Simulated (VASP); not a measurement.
# Yb (Fd-3m) in VASP: single point with PBE

Aim: the single point of Yb with PBE.

Everything below comes from runs of VASP 6.6.1. Logs are shortened: lines on timing, memory, paths and dates and some standing lists are left out, and cuts for length are marked.

### Step 1. The cell of the first run

The structure is cubic, space group Fd-3m (No. 227). The conventional cell has a = 8.643 Å, b = 8.643 Å, c = 8.643 Å, α = 90.00°, β = 90.00°, γ = 90.00°. Yb (site symmetry -43m) has 4 Yb at 3.74 Å within 4.9 Å.

This isn't the form of Yb at room conditions, which is fcc.

### Step 2. Single point, PBE

Contents of INCAR:

```
PREC     = Accurate       # precision mode
ENCUT    = 600            # plane-wave cutoff, eV
EDIFF    = 1E-6           # SCF threshold, eV
ISMEAR   = -1             # smearing method
SIGMA    = 0.1            # smearing width, eV
LREAL    = F              # projectors in reciprocal space
LASPH    = T              # aspherical terms in the spheres
NELM     = 200            # most SCF steps
ALGO     = Normal         # electronic algorithm
ISIF     = 2              # what is computed and relaxed
LWAVE    = F              # write WAVECAR
LCHARG   = T              # write CHGCAR
GGA      = PE             # functional
LELF     = T              # ELF
LVHAR    = T            
NBANDS   = 31             # bands
GGA_COMPAT= F            
LMAXMIX  = 6              # l up to which the mixer works
```

Contents of KPOINTS:

```
Automatic mesh
0
Gamma
  4 4 4
```

Contents of POSCAR:

```
Yb
1.0
    0.0000000000      4.3217001950      4.3217001950
    4.3217001950      0.0000000000      4.3217001950
    4.3217001950      4.3217001950      0.0000000000
Yb
2
Direct
    0.1250000000      0.1250000000      0.1250000000
    0.8750000000      0.8750000000      0.8750000000
```

Potentials or basis: VASP PAW PBE potentials, release 64 (Yb).

Started as:

```
$ cat potpaw_PBE.64/Yb/POTCAR > POTCAR
$ mpirun -np 1 vasp_std > vasp.out
```

OUTCAR:

```text
PREC = Accurate
   ENCUT = 600
   EDIFF = 1E-6
   ISMEAR = -1
   LREAL = F
   LASPH = T
   NELM = 200
   ISIF = 2
   GGA = PE

 ion  position               nearest neighbor table
   1  0.125  0.125  0.125-   2 3.74   2 3.74   2 3.74   2 3.74
   2  0.875  0.875  0.875-   1 3.74   1 3.74   1 3.74   1 3.74

  LATTYP: Found a face centered cubic cell.
 ALAT       =     8.6434003900

  Lattice vectors:

 A1 = (   0.0000000000,   4.3217001950,   4.3217001950)
 A2 = (   4.3217001950,   0.0000000000,   4.3217001950)
 A3 = (   4.3217001950,   4.3217001950,   0.0000000000)

Analysis of symmetry for initial positions (statically):
=====================================================================
 Subroutine PRICEL returns:
 Original cell was already a primitive cell.

 Routine SETGRP: Setting up the symmetry group for a
 face centered cubic supercell.

 Subroutine GETGRP returns: Found 48 space group operations
 (whereof 12 operations were pure point group operations)
 out of a pool of 48 trial point group operations.

The static configuration has the point symmetry D_3d.
 The point group associated with its full space group is O_h .

Analysis of symmetry for dynamics (positions and initial velocities):
=====================================================================
 Subroutine PRICEL returns:
 Original cell was already a primitive cell.

 Routine SETGRP: Setting up the symmetry group for a
 face centered cubic supercell.

 Subroutine GETGRP returns: Found 48 space group operations
 (whereof 12 operations were pure point group operations)
 out of a pool of 48 trial point group operations.

The dynamic configuration has the point symmetry D_3d.
 The point group associated with its full space group is O_h .

 Subroutine INISYM returns: Found 48 space group operations
 (whereof 12 operations are pure point group operations),
 and found     1 'primitive' translations

----------------------------------------------------------------------------------------

                                     Primitive cell

  volume of cell :     161.4336

  direct lattice vectors                    reciprocal lattice vectors
     0.000000000  4.321700195  4.321700195    -0.115695207  0.115695207  0.115695207
     4.321700195  0.000000000  4.321700195     0.115695207 -0.115695207  0.115695207
[... 63 lines left out ...]
   LNONCOLLINEAR =      F non collinear calculations
   LSORBIT =      F    spin-orbit coupling
   LASPH  =      T    aspherical Exc in radial PAW
   ENCUT  =  600.0 eV  44.10 Ry    6.64 a.u.  12.21 12.21 12.21*2*pi/ulx,y,z
   NELM   =    200;   NELMIN=  2; NELMDL= -5     # of ELM steps
   EDIFF  = 0.1E-05   stopping-criterion for ELM
   LREAL  =      F    real-space projection
   EDIFFG = 0.1E-04   stopping-criterion for IOM
   NSW    =      0    number of steps for IOM
   IBRION =     -1    ionic relax: 0-MD 1-quasi-New 2-CG
   NFREE  =      0    steps in history (QN), initial steepest desc. (CG)
   ISIF   =      2    stress and relaxation
   ISYM   =      2    0-nonsym 1-usesym 2-fastsym
   POTIM  = 0.5000    time-step for ionic-motion
   TEBEG  =    0.0;   TEEND  =   0.0 temperature during run
   PSTRESS=    0.0 pullay stress
   NELECT =      48.0000    total number of electrons
   NUPDOWN=      -1.0000    fix difference up-down
   EMIN   =  10.00;   EMAX   =-10.00  energy-range for DOS
   EFERMI =   0.00;   METHOD = LEGACY
   ISMEAR =    -1;   SIGMA  =   0.10  broadening in eV -4-tet -1-fermi 0-gaus
   EFERMI_NEDOS =   21; number of points for ismear=-14 and -15
   IALGO  =     38    algorithm
   IMIX   =      4    mixing-type and parameters
     AMIX     =   0.40;   BMIX     =  1.00
     AMIX_MAG =   1.60;   BMIX_MAG =  1.00
  volume/ion in A,a.u.               =      80.72       544.70
  Fermi-wavevector in a.u.,A,eV,Ry     =   1.092674  2.064854 16.244492  1.193936
  Thomas-Fermi vector in A             =   2.228944
   LORBIT       =      0    0 simple, 1 ext, 2 COOP (PROOUT), +10 PAW based schemes
   GGA     = PE    functional components
   LHFCALC =     F    Hartree Fock is set to
   AEXX    =    0.0000 exact exchange contribution
   IVDW    =     0    specifies the selected vdW correction
   LEPSILON=     F    determine dielectric tensor
   LRPA    =     F    only Hartree local field effects (RPA)
 non-spin polarized calculation
  energy-cutoff  :      600.00
  volume of cell :      161.43
 maximum number of plane-waves:      5434
 NGX is ok and might be reduce to    50

 number of electron      48.0000022 magnetization

 Free energy of the ion-electron system (eV)
  ---------------------------------------------------
  ext. energy  EPLUGINS =         0.00000000
  ---------------------------------------------------
  free energy    TOTEN  =        -4.81060600 eV

  energy without entropy =       -4.62270020  energy(sigma->0) =       -4.71665310

 E-fermi :  -0.4827     XC(G=0):  -6.2886

 val. band max:       -0.5043957523   @ k =  -0.2500   0.5000   0.2500
 cond. band min:      -0.4094389597   @ k =   0.2500   0.0000   0.0000
 fundamental gap:      0.0949567926
 Fermi energy:        -0.4827426684

 k-point     1 :       0.0000    0.0000    0.0000
  band No.  band energies     occupation
      1     -52.8520      2.00000
      2     -52.8424      2.00000
      3     -25.3157      2.00000
      4     -25.3157      2.00000
      5     -25.3157      2.00000
      6     -25.2303      2.00000
[... 261 lines left out ...]
     30       1.1697      0.00000
     31       2.3861      0.00000

------------------------ aborting loop because EDIFF is reached ----------------------------------------

  FORCE on cell =-STRESS in cart. coord.  units (eV):
  Direction    XX          YY          ZZ          XY          YZ          ZX
  --------------------------------------------------------------------------------------
  -------------------------------------------------------------------------------------
  Total       -0.3778961     -0.3778961     -0.3778961     -0.0000000      0.0000000      0.0000000
  in kB       -3.7504990     -3.7504990     -3.7504990     -0.0000000      0.0000000      0.0000000
  external PRESSURE =      -3.7504990 kB  Pullay stress =       0.0000000 kB

 VOLUME and BASIS-vectors are now :
 -----------------------------------------------------------------------------
  energy-cutoff  :      600.00
  volume of cell :      161.43
      direct lattice vectors                 reciprocal lattice vectors
     0.000000000  4.321700195  4.321700195    -0.115695207  0.115695207  0.115695207
     4.321700195  0.000000000  4.321700195     0.115695207 -0.115695207  0.115695207
     4.321700195  4.321700195  0.000000000     0.115695207  0.115695207 -0.115695207

 POSITION                                       TOTAL-FORCE (eV/Angst)
 -----------------------------------------------------------------------------------
      1.08043      1.08043      1.08043         0.000000     -0.000000     -0.000000
      7.56298      7.56298      7.56298        -0.000000      0.000000      0.000000
 -----------------------------------------------------------------------------------
    total drift:                                0.000000      0.000000     -0.000000

  FREE ENERGIE OF THE ION-ELECTRON SYSTEM (eV)
  ---------------------------------------------------
  free  energy   TOTEN  =        -4.8106059992 eV

  energy  without entropy=       -4.6227001978  energy(sigma->0) =       -4.71665310
```

OSZICAR:

```text
N       E                     dE             d eps       ncg     rms          rms(c)
DAV:   1     0.431594032680E+03    0.43159E+03   -0.17401E+04   667   0.975E+03
DAV:   2     0.122186060433E+03   -0.30941E+03   -0.28231E+03   733   0.922E+02
DAV:   3     0.136384632030E+02   -0.10855E+03   -0.10696E+03   769   0.339E+02
[... 27 lines left out ...]
DAV:  31    -0.481060538005E+01   -0.34592E-05   -0.54597E-05   936   0.948E-02    0.158E-01
DAV:  32    -0.481061245013E+01   -0.70701E-05   -0.88150E-06   589   0.872E-02    0.105E-01
DAV:  33    -0.481060927407E+01    0.31761E-05   -0.93967E-07   425   0.241E-02    0.486E-02
DAV:  34    -0.481060696000E+01    0.23141E-05   -0.96721E-07   272   0.253E-02    0.267E-02
DAV:  35    -0.481060599918E+01    0.96083E-06   -0.15227E-06   314   0.213E-02
   1 F= -.48106060E+01 E0= -.47166531E+01  d E =-.187906E+00
```

stdout:

```text
POSCAR found type information on POSCAR Yb
 POSCAR found :  1 types and       2 ions
 scaLAPACK will be used
 LDA part: xc-table for (Slater+PW92), standard interpolation
 POSCAR, INCAR and KPOINTS ok, starting setup
 FFT: planning ... GRIDC
 FFT: planning ... GRID_SOFT
 FFT: planning ... GRID
 WAVECAR not read
 entering main loop
```

Run time: 4.8 min. Hardware: 1 thread of Intel Xeon (Emerald Rapids), shared host; peak memory 0.37 GiB.

What came out:

| Quantity | Value |
| --- | --- |
| Free energy | -4.8106 eV |
| Pressure | -0.4 GPa |
| Band gap on the k mesh | zero (bands 24 and 25 overlap by 0.92 eV) |

Caveat: spin-orbit coupling is left out, which moves the levels of the heavy elements.

The gap in the log of VASP goes by the Fermi energy; the results here count the filled bands.